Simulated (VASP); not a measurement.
# Zn2CdSeS2 (P3m1) in VASP: notebook, part 2 of 2

VASP 6.6.1.

## 3. Single point, PBE

This run uses another cell than the first one, of 23.23 Å³/atom.

File INCAR:

```
  ALGO = Normal
  EDIFF = 1E-6
  ENCUT = 500
  GGA = PE
  GGA_COMPAT = F
  ISIF = 2
  ISMEAR = 0
  LASPH = T
  LCHARG = F
  LREAL = F
  LWAVE = F
  NBANDS = 36
  NELM = 120
  PREC = Accurate
  SIGMA = 0.15
```

File KPOINTS:

```
k-points
0
Gamma
  4 4 2
```

File POSCAR:

```
Zn2CdSeS2
1.0
    4.0322950823      0.0000000000      0.0000000000
   -2.0161475412      3.4920699768      0.0000000000
    0.0000000000      0.0000000000      9.8975721305
Zn Cd Se S
2 1 1 2
Direct
    0.3333333333      0.6666666667      0.3500418687
    0.6666666667      0.3333333333      0.6581254815
    0.0000000000      0.0000000000     -0.0054688922
    0.0000000000      0.0000000000      0.2637612847
    0.6666666667      0.3333333333      0.8957170938
    0.3333333333      0.6666666667      0.5878231634
```

Potentials or basis: VASP PAW PBE potentials, release 64 (Zn, Cd, Se, S).

Started as:

```bash
$ cat potpaw_PBE.64/Zn/POTCAR potpaw_PBE.64/Cd/POTCAR potpaw_PBE.64/Se/POTCAR potpaw_PBE.64/S/POTCAR > POTCAR
$ mpirun -np 1 vasp_std > vasp.out
```

OUTCAR:

```text
EDIFF = 1E-6
   ENCUT = 500
   GGA = PE
   ISIF = 2
   ISMEAR = 0
   LASPH = T
   LREAL = F
   NELM = 120
   PREC = Accurate

 ion  position               nearest neighbor table
   1  0.333  0.667  0.350-   6 2.35   4 2.48   4 2.48   4 2.48
   2  0.667  0.333  0.658-   5 2.35   6 2.43   6 2.43   6 2.43
   3  0.000  0.000  0.995-   5 2.53   5 2.53   5 2.53   4 2.66
   4  0.000  0.000  0.264-   1 2.48   1 2.48   1 2.48   3 2.66
   5  0.667  0.333  0.896-   2 2.35   3 2.53   3 2.53   3 2.53
   6  0.333  0.667  0.588-   1 2.35   2 2.43   2 2.43   2 2.43
[... 501 lines left out ...]
  -------------------------------------------------------------------------------------
  Total        0.2166750      0.2166750      0.0333673     -0.0000000     -0.0000000     -0.0000000
  in kB        2.4908956      2.4908956      0.3835905     -0.0000000     -0.0000000     -0.0000000
  external PRESSURE =       1.7884606 kB  Pullay stress =       0.0000000 kB

 VOLUME and BASIS-vectors are now :
 -----------------------------------------------------------------------------
  energy-cutoff  :      500.00
  volume of cell :      139.37
      direct lattice vectors                 reciprocal lattice vectors
     4.032295082  0.000000000  0.000000000     0.247997723  0.143181552  0.000000000
    -2.016147541  3.492069977  0.000000000     0.000000000  0.286363105  0.000000000
     0.000000000  0.000000000  9.897572131     0.000000000  0.000000000  0.101034879

 POSITION                                       TOTAL-FORCE (eV/Angst)
 -----------------------------------------------------------------------------------
     -0.00000      2.32805      3.46456        -0.000000      0.000000      0.026949
      2.01615      1.16402      6.51384         0.000000      0.000000      0.037422
      0.00000      0.00000      9.84344        -0.000000      0.000000      0.030889
      0.00000      0.00000      2.61060        -0.000000     -0.000000     -0.011813
      2.01615      1.16402      8.86542        -0.000000      0.000000     -0.057426
     -0.00000      2.32805      5.81802         0.000000      0.000000     -0.026021
 -----------------------------------------------------------------------------------
    total drift:                               -0.000002     -0.000001     -0.000241

  FREE ENERGIE OF THE ION-ELECTRON SYSTEM (eV)
  ---------------------------------------------------
  free  energy   TOTEN  =       -18.8771802610 eV

  energy  without entropy=      -18.8771802602  energy(sigma->0) =      -18.87718026
```

OSZICAR:

```text
N       E                     dE             d eps       ncg     rms          rms(c)
DAV:   1     0.419806475628E+03    0.41981E+03   -0.24650E+04   576   0.157E+03
DAV:   2     0.242219483926E+02   -0.39558E+03   -0.38072E+03   584   0.378E+02
DAV:   3    -0.189319598964E+02   -0.43154E+02   -0.42702E+02   672   0.125E+02
DAV:   4    -0.201686609249E+02   -0.12367E+01   -0.12334E+01   636   0.211E+01
DAV:   5    -0.201874337599E+02   -0.18773E-01   -0.18764E-01   732   0.259E+00    0.110E+01
DAV:   6    -0.188787021189E+02    0.13087E+01   -0.24695E+00   784   0.313E+01    0.833E+00
DAV:   7    -0.189003017699E+02   -0.21600E-01   -0.21460E+00   644   0.749E+00    0.373E+00
DAV:   8    -0.188756031990E+02    0.24699E-01   -0.18934E-01   744   0.397E+00    0.831E-01
DAV:   9    -0.188764488230E+02   -0.84562E-03   -0.23226E-02   652   0.138E+00    0.202E-01
DAV:  10    -0.188767698182E+02   -0.32100E-03   -0.14300E-03   764   0.328E-01    0.127E-01
DAV:  11    -0.188771329947E+02   -0.36318E-03   -0.57708E-04   620   0.241E-01    0.492E-02
DAV:  12    -0.188771654307E+02   -0.32436E-04   -0.62767E-05   664   0.134E-01    0.227E-02
DAV:  13    -0.188771760202E+02   -0.10589E-04   -0.39280E-05   636   0.365E-02    0.878E-03
DAV:  14    -0.188771798922E+02   -0.38721E-05   -0.73667E-06   636   0.265E-02    0.481E-03
DAV:  15    -0.188771802610E+02   -0.36878E-06   -0.63809E-07   456   0.116E-02
   1 F= -.18877180E+02 E0= -.18877180E+02  d E =-.860864E-09
```

stdout:

```text
POSCAR found type information on POSCAR ZnCdSeS
 POSCAR found :  4 types and       6 ions
 scaLAPACK will be used
 LDA part: xc-table for (Slater+PW92), standard interpolation
 POSCAR, INCAR and KPOINTS ok, starting setup
 FFT: planning ... GRIDC
 FFT: planning ... GRID_SOFT
 FFT: planning ... GRID
 WAVECAR not read
 entering main loop
```

Run time: 60 s. Hardware: 1 thread of Intel Xeon 8481C, shared host; peak memory 0.26 GiB.

Results:

```yaml
Free_energy: -18.8772 eV
Pressure: 0.2 GPa
Largest_force: 0.057 eV/Å
Band_gap_on_the_k_mesh: 1.20 eV
```

Forces in eV/Å, atoms in the order of the input:
```
Zn   0.000  0.000  0.027
Zn   0.000  0.000  0.037
Cd   0.000  0.000  0.031
Se   0.000  0.000 -0.012
S    0.000  0.000 -0.057
S    0.000  0.000 -0.026
```

Caveat: the k points lie up to 0.45 Å⁻¹ apart.
